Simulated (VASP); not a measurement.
# Si3C (P-6m2) in VASP: notebook

The runs below take Si3C through single point, with PBE.

Everything below comes from runs of VASP 6.6.1. Logs are shortened: lines on timing, memory, paths and dates and some standing lists are left out, and cuts for length are marked.

## (1) The cell of the first run

It takes space group P-6m2 (No. 187, hexagonal). The conventional cell has a = 2.887 Å, b = 2.887 Å, c = 6.655 Å, α = 90.00°, β = 90.00°, γ = 120.00°. Si (site symmetry -6m2) has 12 Si at 2.69 to 2.89 Å and 2 C at 3.33 Å within 3.5 Å. Si (site symmetry 3m) has 3 C at 2.06 Å and 4 Si at 2.44 to 2.69 Å within 2.7 Å. C (site symmetry -6m2) has 6 Si at 2.06 Å within 2.7 Å.

## (2) Single point, PBE

File INCAR:

```
ALGO = Normal
EDIFF = 1E-6
ENCUT = 600
GGA = PE
GGA_COMPAT = False
ISIF = 2
ISMEAR = 0
LASPH = True
LCHARG = False
LREAL = False
LWAVE = False
NBANDS = 16
NELM = 120
PREC = Accurate
SIGMA = 0.1
```

File KPOINTS:

```
k-points
0
Gamma
  18 18 6
```

File POSCAR:

```
Si3C
1.0
    2.8872474538      0.0000000000      0.0000000000
   -1.4436237269      2.5004296420      0.0000000000
    0.0000000000      0.0000000000      6.6546277346
Si C
3 1
Direct
    0.3333333333      0.6666666667      0.5000000000
    0.6666666667      0.3333333333      0.1831177543
    0.6666666667      0.3333333333      0.8168822457
    0.3333333333      0.6666666667      0.0000000000
```

Potentials or basis: VASP PAW PBE potentials, release 64 (Si, C).

Command:

```sh
$ cat potpaw_PBE.64/Si/POTCAR potpaw_PBE.64/C/POTCAR > POTCAR
$ mpirun -np 1 vasp_std > vasp.out
```

OUTCAR:

```text
EDIFF = 1E-6
   ENCUT = 600
   GGA = PE
   ISIF = 2
   ISMEAR = 0
   LASPH = True
   LREAL = False
   NELM = 120
   PREC = Accurate

 ion  position               nearest neighbor table
   1  0.333  0.667  0.500-   2 2.69   3 2.69   2 2.69   3 2.69   2 2.69   3 2.69
   2  0.667  0.333  0.183-   4 2.06   4 2.06   4 2.06   3 2.44   1 2.69   1 2.69   1 2.69
   3  0.667  0.333  0.817-   4 2.06   4 2.06   4 2.06   2 2.44   1 2.69   1 2.69   1 2.69
   4  0.333  0.667  0.000-   2 2.06   3 2.06   2 2.06   3 2.06   2 2.06   3 2.06

  LATTYP: Found a hexagonal cell.
 ALAT       =     2.8872474538
 C/A-ratio  =     2.3048345669

  Lattice vectors:

 A1 = (   2.8872474538,   0.0000000000,   0.0000000000)
 A2 = (  -1.4436237269,   2.5004296420,   0.0000000000)
 A3 = (   0.0000000000,   0.0000000000,   6.6546277346)

Analysis of symmetry for initial positions (statically):
=====================================================================
 Subroutine PRICEL returns:
 Original cell was already a primitive cell.

 Routine SETGRP: Setting up the symmetry group for a
 hexagonal supercell.

 Subroutine GETGRP returns: Found 12 space group operations
 (whereof 12 operations were pure point group operations)
 out of a pool of 24 trial point group operations.

The static configuration has the point symmetry D_3h.

Analysis of symmetry for dynamics (positions and initial velocities):
=====================================================================
 Subroutine PRICEL returns:
 Original cell was already a primitive cell.

 Routine SETGRP: Setting up the symmetry group for a
 hexagonal supercell.

 Subroutine GETGRP returns: Found 12 space group operations
 (whereof 12 operations were pure point group operations)
 out of a pool of 24 trial point group operations.

The dynamic configuration has the point symmetry D_3h.

 Subroutine INISYM returns: Found 12 space group operations
 (whereof 12 operations are pure point group operations),
 and found     1 'primitive' translations

----------------------------------------------------------------------------------------

                                     Primitive cell

  volume of cell :      48.0421

  direct lattice vectors                    reciprocal lattice vectors
     2.887247454  0.000000000  0.000000000     0.346350639  0.199965635  0.000000000
    -1.443623727  2.500429642  0.000000000     0.000000000  0.399931269  0.000000000
     0.000000000  0.000000000  6.654627735     0.000000000  0.000000000  0.150271366

  length of vectors
     2.887247454  2.887247454  6.654627735     0.399931269  0.399931269  0.150271366

  position of ions in fractional coordinates (direct lattice)
     0.333333333  0.666666667  0.500000000
     0.666666667  0.333333333  0.183117754
     0.666666667  0.333333333  0.816882246
     0.333333333  0.666666667  0.000000000

  ion indices of the primitive-cell ions
   primitive index   ion index
                 1           1
                 2           2
                 3           3
                 4           4

----------------------------------------------------------------------------------------

 KPOINTS: k-points

Automatic generation of k-mesh.
 Grid dimensions read from file:
 generate k-points for:   18   18    6

 Generating k-lattice:

  Cartesian coordinates                     Fractional coordinates (reciprocal lattice)
     0.019241702  0.011109202  0.000000000     0.055555556  0.000000000  0.000000000
     0.000000000  0.022218404  0.000000000     0.000000000  0.055555556  0.000000000
     0.000000000  0.000000000  0.025045228     0.000000000  0.000000000  0.166666667

  Length of vectors
     0.022218404  0.022218404  0.025045228

  Shift w.r.t. Gamma in fractional coordinates (k-lattice)
     0.000000000  0.000000000  0.000000000

 Subroutine IBZKPT returns following result:
 ===========================================

 Found    148 irreducible k-points:

 Following reciprocal coordinates:
            Coordinates               Weight
  0.000000  0.000000  0.000000      1.000000
  0.055556 -0.000000  0.000000      6.000000
  0.111111 -0.000000  0.000000      6.000000
  0.166667  0.000000  0.000000      6.000000
  0.222222  0.000000  0.000000      6.000000
  0.277778  0.000000  0.000000      6.000000
[... 16 lines left out ...]
  0.333333  0.111111  0.000000     12.000000
  0.388889  0.111111  0.000000     12.000000
 [... further k-points ...]
   k-points           NKPTS =    148   k-points in BZ     NKDIM =    148   number of bands    NBANDS=     16
   number of dos      NEDOS =    301   number of ions     NIONS =      4
   total plane-waves  NPLWV =  31104
   dimension x,y,z NGX =    24 NGY =   24 NGZ =   54
   dimension x,y,z NGXF=    48 NGYF=   48 NGZF=  108
   ions per type =               3   1
   NGX,Y,Z   is equivalent  to a cutoff of  13.82, 13.82, 13.49 a.u.
   NGXF,Y,Z  is equivalent  to a cutoff of  27.64, 27.64, 26.98 a.u.
 SYSTEM =  unknown system
   PREC   = accura    normal or accurate (medium, high low for compatibility)
   ISTART =      0    job   : 0-new  1-cont  2-samecut
   ICHARG =      2    charge: 1-file 2-atom 10-const
   ISPIN  =      1    spin polarized calculation?
   LNONCOLLINEAR =      F non collinear calculations
   LSORBIT =      F    spin-orbit coupling
   LASPH  =      T    aspherical Exc in radial PAW
   ENCUT  =  600.0 eV  44.10 Ry    6.64 a.u.   5.77  5.77 13.29*2*pi/ulx,y,z
   NELM   =    120;   NELMIN=  2; NELMDL= -5     # of ELM steps
   EDIFF  = 0.1E-05   stopping-criterion for ELM
   LREAL  =      F    real-space projection
   EDIFFG = 0.1E-04   stopping-criterion for IOM
   NSW    =      0    number of steps for IOM
   IBRION =     -1    ionic relax: 0-MD 1-quasi-New 2-CG
   NFREE  =      0    steps in history (QN), initial steepest desc. (CG)
   ISIF   =      2    stress and relaxation
   ISYM   =      2    0-nonsym 1-usesym 2-fastsym
   POTIM  = 0.5000    time-step for ionic-motion
   TEBEG  =    0.0;   TEEND  =   0.0 temperature during run
   PSTRESS=    0.0 pullay stress
   NELECT =      16.0000    total number of electrons
   NUPDOWN=      -1.0000    fix difference up-down
   EMIN   =  10.00;   EMAX   =-10.00  energy-range for DOS
   EFERMI =   0.00;   METHOD = LEGACY
   ISMEAR =     0;   SIGMA  =   0.10  broadening in eV -4-tet -1-fermi 0-gaus
   EFERMI_NEDOS =   21; number of points for ismear=-14 and -15
   IALGO  =     38    algorithm
   IMIX   =      4    mixing-type and parameters
     AMIX     =   0.40;   BMIX     =  1.00
     AMIX_MAG =   1.60;   BMIX_MAG =  1.00
  volume/ion in A,a.u.               =      12.01        81.05
  Fermi-wavevector in a.u.,A,eV,Ry     =   1.134769  2.144402 17.520223  1.287700
  Thomas-Fermi vector in A             =   2.271473
   LORBIT       =      0    0 simple, 1 ext, 2 COOP (PROOUT), +10 PAW based schemes
   GGA     = PE    functional components
   LHFCALC =     F    Hartree Fock is set to
   AEXX    =    0.0000 exact exchange contribution
   IVDW    =     0    specifies the selected vdW correction
   LEPSILON=     F    determine dielectric tensor
   LRPA    =     F    only Hartree local field effects (RPA)
 non-spin polarized calculation
 Gauss-broadening in eV      SIGMA  =   0.10
  energy-cutoff  :      600.00
  volume of cell :       48.04
 maximum number of plane-waves:      1620
 NGX is ok and might be reduce to    24

 number of electron      16.0000001 magnetization

 Free energy of the ion-electron system (eV)
  ---------------------------------------------------
  ext. energy  EPLUGINS =         0.00000000
  ---------------------------------------------------
  free energy    TOTEN  =       -22.65614776 eV

  energy without entropy =      -22.64841389  energy(sigma->0) =      -22.65228082

 E-fermi :  10.3679     XC(G=0): -11.5067

 val. band max:       10.3319577960   @ k =   0.2222   0.1667   0.1667
 cond. band min:      10.3679746230   @ k =   0.3333   0.3333   0.5000
 fundamental gap:      0.0360168270
 Fermi energy:        10.3679052619

 k-point     1 :       0.0000    0.0000    0.0000
  band No.  band energies     occupation
      1      -6.5585      2.00000
      2      -1.8267      2.00000
      3      -1.5701      2.00000
      4       6.3311      2.00000
      5       7.8980      2.00000
      6       9.4489      2.00000
[... 8 lines left out ...]
     15      18.2462      0.00000
     16      20.7212      0.00000

 k-point     2 :       0.0556   -0.0000    0.0000
  band No.  band energies     occupation
      1      -6.4948      2.00000
      2      -1.7580      2.00000
      3      -1.5014      2.00000
      4       6.3859      2.00000
      5       7.9570      2.00000
      6       9.0633      2.00000
[... 8 lines left out ...]
     15      18.1392      0.00000
     16      20.4366      0.00000

 k-point     3 :       0.1111   -0.0000    0.0000
  band No.  band energies     occupation
      1      -6.3039      2.00000
      2      -1.5519      2.00000
      3      -1.2959      2.00000
      4       6.5478      2.00000
      5       7.9673      2.00000
      6       8.2665      2.00000
[... 8 lines left out ...]
     15      18.1924      0.00000
     16      19.8074      0.00000

 k-point     4 :       0.1667    0.0000    0.0000
  band No.  band energies     occupation
      1      -5.9875      2.00000
      2      -1.2094      2.00000
      3      -0.9549      2.00000
      4       6.7849      2.00000
      5       6.8074      2.00000
      6       8.4967      2.00000
[... 8 lines left out ...]
     15      18.8885      0.00000
     16      19.2053      0.00000
[... 324 lines left out ...]
 k-point    22 :       0.2778    0.1111    0.0000
  band No.  band energies     occupation
      1      -4.1510      2.00000
      2       0.8046      2.00000
      3       1.0371      2.00000
      4       2.7452      2.00000
      5       6.3901      2.00000
      6       7.5489      2.00000
[... 8 lines left out ...]
     15      19.0138      0.00000
     16      19.1835      0.00000

 k-point    23 :       0.3333    0.1111    0.0000
  band No.  band energies     occupation
      1      -3.4149      2.00000
      2       1.3326      2.00000
      3       1.8479      2.00000
      4       1.8810      2.00000
      5       6.0389      2.00000
      6       6.7318      2.00000
[... 8 lines left out ...]
     15      18.9731      0.00000
     16      19.0170      0.00000

 k-point    24 :       0.3889    0.1111    0.0000
  band No.  band energies     occupation
      1      -2.6854      2.00000
      2       0.4598      2.00000
      3       2.6738      2.00000
      4       2.6903      2.00000
      5       5.2744      2.00000
      6       5.7826      2.00000
[... 8 lines left out ...]
     15      18.8428      0.00000
     16      18.9269      0.00000

 [... further k-points ...]

------------------------ aborting loop because EDIFF is reached ----------------------------------------

  FORCE on cell =-STRESS in cart. coord.  units (eV):
  Direction    XX          YY          ZZ          XY          YZ          ZX
  --------------------------------------------------------------------------------------
  -------------------------------------------------------------------------------------
  Total        0.0215442      0.0215442     -0.0669338      0.0000000      0.0000000      0.0000000
  in kB        0.7184879      0.7184879     -2.2322014      0.0000000      0.0000000      0.0000000
  external PRESSURE =      -0.2650752 kB  Pullay stress =       0.0000000 kB

 VOLUME and BASIS-vectors are now :
 -----------------------------------------------------------------------------
  energy-cutoff  :      600.00
  volume of cell :       48.04
      direct lattice vectors                 reciprocal lattice vectors
     2.887247454  0.000000000  0.000000000     0.346350639  0.199965635  0.000000000
    -1.443623727  2.500429642  0.000000000     0.000000000  0.399931269  0.000000000
     0.000000000  0.000000000  6.654627735     0.000000000  0.000000000  0.150271366

 POSITION                                       TOTAL-FORCE (eV/Angst)
 -----------------------------------------------------------------------------------
     -0.00000      1.66695      3.32731        -0.000000      0.000000      0.000000
      1.44362      0.83348      1.21858        -0.000000     -0.000000     -0.015080
      1.44362      0.83348      5.43605        -0.000000     -0.000000      0.015080
     -0.00000      1.66695      0.00000         0.000000      0.000000      0.000000
 -----------------------------------------------------------------------------------
    total drift:                                0.000000     -0.000000     -0.000000

  FREE ENERGIE OF THE ION-ELECTRON SYSTEM (eV)
  ---------------------------------------------------
  free  energy   TOTEN  =       -22.6561477560 eV

  energy  without entropy=      -22.6484138876  energy(sigma->0) =      -22.65228082
```

It took 2 min on 1 thread of Intel Xeon (Emerald Rapids), shared host; peak memory 0.25 GiB.

Results:

| Quantity | Value |
| --- | --- |
| Free energy | -22.6561 eV |
| Pressure | 0.0 GPa |
| Largest force | 0.015 eV/Å |
| Band gap on the k mesh | zero (bands 8 and 9 overlap by 7.90 eV) |

Forces on the atoms (eV/Å):
```
Si   0.000  0.000  0.000
Si   0.000  0.000 -0.015
Si   0.000  0.000  0.015
C    0.000  0.000  0.000
```

Stress tensor (GPa, compression positive):
```
 0.07  0.00  0.00
 0.00  0.07  0.00
 0.00  0.00 -0.22
```

## (3) Single point, PBE

This run uses another cell than the first one, of 14.60 Å³/atom.

File INCAR:

```
SYSTEM = Si3C
PREC     = Accurate       ! precision mode
ENCUT    = 600            ! plane-wave cutoff, eV
EDIFF    = 1E-6           ! SCF threshold, eV
ISMEAR   = 0              ! smearing method
SIGMA    = 0.1            ! smearing width, eV
LREAL    = .False.        ! projectors in reciprocal space
LASPH    = .True.         ! aspherical terms in the spheres
NELM     = 120            ! most SCF steps
ALGO     = Normal         ! electronic algorithm
ISIF     = 2              ! what is computed and relaxed
LWAVE    = .False.        ! write WAVECAR
LCHARG   = .True.         ! write CHGCAR
GGA      = PE             ! functional
LELF     = .True.         ! ELF
LVHAR    = .True.       
NBANDS   = 16             ! bands
GGA_COMPAT= .False.
```

File KPOINTS:

```
Automatic mesh
0
Gamma
  6 6 2
  0 0 0
```

File POSCAR:

```
Si3C
1.0
    2.7732923400      0.0000000000      0.0000000000
   -1.3866461700      2.4017416200      0.0000000000
    0.0000000000      0.0000000000      8.7681378800
Si C
3 1
Direct
    0.3333333300      0.6666666700      0.5000000000
    0.6666666700      0.3333333300      0.2500000000
    0.6666666700      0.3333333300      0.7500000000
    0.3333333300      0.6666666700      0.0000000000
```

Potentials or basis: VASP PAW PBE potentials, release 64 (Si, C).

Command:

```sh
$ cat potpaw_PBE.64/Si/POTCAR potpaw_PBE.64/C/POTCAR > POTCAR
$ mpirun -np 1 vasp_std > vasp.out
```

It took 15 s on 1 thread of Intel Xeon 8481C, shared host; peak memory 0.18 GiB.

The run converged. Its results:

| Item | Value |
| --- | --- |
| Free energy | -19.0202 eV |
| Pressure | -12.4 GPa |
| Largest force | 1.625 eV/Å |
| Band gap on the k mesh | zero (bands 8 and 9 overlap by 5.52 eV) |

Forces in eV/Å, atoms in the order of the input:
```
Si   0.000  0.000  0.000
Si   0.000  0.000 -1.625
Si   0.000  0.000  1.625
C    0.000  0.000  0.000
```

Stress tensor (GPa, compression positive):
```
-11.00   0.00   0.00
  0.00 -11.00   0.00
  0.00   0.00 -15.26
```

Levels at points of the mesh, in eV from the Fermi level:
| k point | band 6 | band 7 | band 8 | band 9 | band 10 | band 11 |
| --- | --- | --- | --- | --- | --- | --- |
| (0.00, 0.00, 0.00) | 1.20 | 2.01 | 3.12 | 3.12 | 8.01 | 8.01 |
| (0.50, 0.00, 0.00) | -4.72 | -1.81 | -1.31 | -0.90 | 1.14 | 1.56 |
| (0.00, 0.00, 0.50) | -2.43 | 3.12 | 3.12 | 4.97 | 7.32 | 7.98 |
| (0.50, 0.00, 0.50) | -3.72 | -3.07 | -2.93 | 1.43 | 1.58 | 2.03 |

Caveat: the k points lie up to 0.44 Å⁻¹ apart, too coarse for converged energies and pressures of a metal; forces of over 1 eV/Å act on the atoms, so gaps and moduli don't describe the material at rest.

The gap in the log of VASP goes by the Fermi energy; the results here count the filled bands.